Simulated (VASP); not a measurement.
**Y4I: single point with PBE**

The system is Y4I.

```
CELL_PARAMETERS angstrom
-2.98727 2.98727 4.77878
2.98727 -2.98727 4.77878
2.98727 2.98727 -4.77878
ATOMIC_POSITIONS crystal
Y 0.68938 0.68938 0.00000
Y 0.50000 0.00000 0.50000
Y 0.00000 0.50000 0.50000
Y 0.31062 0.31062 0.00000
I 0.00000 0.00000 0.00000
```

The cell was generated, and may not be a known phase.

| Item | Value |
| --- | --- |
| Program | VASP 6.6.1 |
| Task | single point |
| Functional | PBE |
| Potentials or basis | VASP PAW PBE potentials, release 64 (Y_sv, I) |
| Cutoff | 520 eV |
| k mesh | 6 × 6 × 6 |
| Occupations | gaussian, width 0.1 eV |
| Spin | no spin polarisation |
| Dipole correction | no |
| Further INCAR settings | ALGO = Normal; EDIFF = 1e-06; NBANDS = 34 |

| Property | Result |
| --- | --- |
| Pressure | -0.2 GPa |
| Largest force | 0.009 eV/Å |
| Band gap on the k mesh | zero (an odd number of electrons rules out a gap without spin polarisation) |

Forces in eV/Å, atoms in the order of the input:
```
Y    0.000  0.000 -0.009
Y    0.000  0.000  0.000
Y    0.000  0.000  0.000
Y    0.000  0.000  0.009
I    0.000  0.000  0.000
```

Levels at points of the mesh, in eV from the Fermi level:
```tsv
k point	band 24	band 25	band 26	band 27	band 28	band 29
(0.00, 0.00, 0.00)	-0.31	-0.31	0.23	1.18	1.22	1.22
(0.50, 0.00, 0.00)	-0.29	-0.22	-0.13	0.53	0.74	1.13
(0.50, 0.50, 0.00)	-0.48	-0.14	-0.13	0.61	0.70	1.30
(0.50, 0.50, 0.50)	-0.37	0.04	0.04	0.97	1.18	1.18
```

Wall time 2.9 min on 1 thread of Intel(R) Xeon(R) Platinum 8488C (Sapphire Rapids), on a shared host, peak memory 0.41 GiB.

Caveat: spin-orbit coupling is left out, which moves the levels of the heavy elements.
